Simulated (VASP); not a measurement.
Crystal: WSe2.

```xyz
6
Lattice="3.2900 0.0000 0.0000 -1.6450 2.8492 0.0000 0.0000 0.0000 12.9700" Properties=species:S:1:pos:R:3 pbc="T T T"
W     0.0000    1.8995    3.2425
W     1.6450    0.9497    9.7275
Se    0.0000    1.8995    8.0544
Se    1.6450    0.9497    1.5694
Se    0.0000    1.8995   11.4006
Se    1.6450    0.9497    4.9156
```

Base run:

* Program: VASP 6.6.1
* Functional: PBEsol
* Potentials or basis: VASP PAW PBE potentials, release 64 (W_sv, Se)
* Cutoff: 520 eV
* k mesh: 8 × 8 × 2
* Occupations: fermi-dirac, width 0.1 eV
* Spin: collinear spin
* Starting moments: [1.0, 1.0, 0.0, 0.0, 0.0, 0.0] μB
* Hubbard terms: W d U = 6.2 eV

Its results: pressure 3.5 GPa; largest force 0.480 eV/Å.

Problem. The run is repeated on the same cell with these changes: moments at the start from [1.0, 1.0, 0.0, 0.0, 0.0, 0.0] to [2.0, 2.0, 0.0, 0.0, 0.0, 0.0]; fixed moment from none to 4 μB. What comes out?

Solution. Pressure 16.3 GPa; site moments W +1.77; Se -0.06 μB; largest force 1.089 eV/Å.

Caveats: the PAW data sets were made with another functional, which shifts forces and pressure a little; this functional lacks dispersion, which binds layers or chains, so the pressure and a relaxed spacing across them are unreliable; the cell stands under pressure (at least some runs); the stress differs along the axes, from 11 to 19 GPa (at least some runs); the total moment is fixed, so each spin has its own Fermi level and the state may be an excited one (at least some runs).

Of two timed runs behind this (PBEsol+U single point; inputs of 6 atoms), the shorter took 3.5 min of wall time and the longer 3.6 min, on one MPI rank of Intel Xeon 8259CL. Launch command: `mpirun -np 1 vasp_std > vasp.out`. The hosts were shared, so the times are rough.
